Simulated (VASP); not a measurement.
Hf2CO2, 5 atoms in the cell. The cell holds a slab with vacuum, 5 atoms: a = 3.260 Å, b = 3.260 Å, c = 25.900 Å, α = 90.00°, β = 90.00°, γ = 120.00°. 

| Quantity | Value |
| --- | --- |
| Program | VASP 6.6.1 |
| Task | single point |
| Functional | PBE |
| Dispersion | D3(BJ) |
| Potentials or basis | VASP PAW PBE potentials, release 64 (O, Hf_pv, C) |
| Cutoff | 520 eV |
| k mesh | 12 × 12 × 1 |
| Occupations | gaussian, width 0.04 eV |
| Spin | no spin polarisation |
| Dipole correction | yes |
| Further INCAR settings | ALGO = Normal; EDIFF = 1e-06; NBANDS = 26; NELMDL = -8 |

Potentials or basis: VASP PAW PBE potentials, release 64 (O, Hf_pv, C).

Run with:

```bash
$ cat potpaw_PBE.64/O/POTCAR potpaw_PBE.64/Hf_pv/POTCAR potpaw_PBE.64/C/POTCAR > POTCAR
$ mpirun -np 1 vasp_std > vasp.out
```

Hardware: 1 thread of Intel(R) Xeon(R) Processor (Emerald Rapids), on a shared host.

**Question.** Estimate the wall time of this run.

**Answer.** Run time: 4.7 min on 1 thread of Intel(R) Xeon(R) Processor (Emerald Rapids), on a shared host, peak memory 0.4 GiB. Counts: scf iterations 28, k points 19.
